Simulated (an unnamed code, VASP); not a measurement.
# Two plane-wave programs on CaF2

INCAR

```
SYSTEM = CaF2
PREC     = Accurate       ! precision mode
ENCUT    = 600            ! plane-wave cutoff, eV
EDIFF    = 1E-6           ! SCF threshold, eV
ISMEAR   = -1             ! smearing method
SIGMA    = 0.008617333262145177 ! smearing width, eV
LREAL    = .FALSE.        ! projectors in reciprocal space
LASPH    = .TRUE.         ! aspherical terms in the spheres
NELM     = 120            ! most SCF steps
ALGO     = Normal         ! electronic algorithm
ISIF     = 2              ! what is computed and relaxed
LWAVE    = .FALSE.        ! write WAVECAR
LCHARG   = .FALSE.        ! write CHGCAR
GGA      = PE             ! functional
NBANDS   = 19             ! bands
GGA_COMPAT= .FALSE.
```

Contents of KPOINTS:

```
Automatic mesh
0
G
  4 4 6
  0 0 0
```

POSCAR

```
CaF2
1.0
    3.7495730000      0.0000000000      0.0000000000
    0.0000000000      3.7495730000      0.0000000000
    0.0000000000      0.0000000000      3.0228940000
Ca F
1 2
Direct
    0.0000000000      0.0000000000      0.5000000000
    0.0000000000      0.5000000000      0.0000000000
    0.5000000000      0.0000000000      0.0000000000
```

Input for the unnamed code:

```yaml
crystal:
  lattice:
    - [3.749573, 0.0, 0.0]
    - [0.0, 3.749573, 0.0]
    - [0.0, 0.0, 3.022894]
  atoms:
    - { symbol: Ca, position: [0.0, 0.0, 0.5] }
    - { symbol: F, position: [0.0, 0.5, 0.0] }
    - { symbol: F, position: [0.5, 0.0, 0.0] }
basis: {}
kpoints:
  mp_grid: { grid: [4, 4, 6] }
hamiltonian:
  xc: pbe
scf:
  occupations: { method: fermi_dirac, width: "100 K" }
  max_iter: 90
output:
  forces: true
  stress: true
  eigenvalues: true
```

Alike in both runs: task single point; functional PBE; k mesh 4 × 4 × 6; no spin polarisation.

|  | VASP | unnamed code |
| --- | --- | --- |
| version | VASP 6.6.1 | unnamed code |
| potentials or method | VASP PAW PBE potentials, release 64 (Ca_sv, F) | scalar-relativistic, plane waves, PAW |
| plane-wave cutoff (eV) | 600 | 420 |
| occupations | fermi-dirac, width 0.00861733 eV | fermi-dirac |
| valence electrons in the cell | 24 | 24 |

```csv
,VASP,unnamed code,unnamed code less VASP
gap on the k mesh at the Fermi level (eV),5.15,5.16,+0.009
least direct gap on the mesh (eV),5.74,5.75,+0.009
pressure (GPa),-0.1,-0.2,-0.11
"traceless stress, the component that is largest in VASP (GPa)",0.03,-0.09,-0.119
```

Run times:

- unnamed code: 2.4 s of wall time on 1 thread (processor not recorded), started by `dft run input.yaml --threads 1 --pin off --max-ram 1331MiB --backend cpu --events-out ev --progress --plain --runs-dir out`.

Each time is that of a single run on a shared host, so it is rough. A run may also have computed things that aren't shown. The unnamed code was a development build.
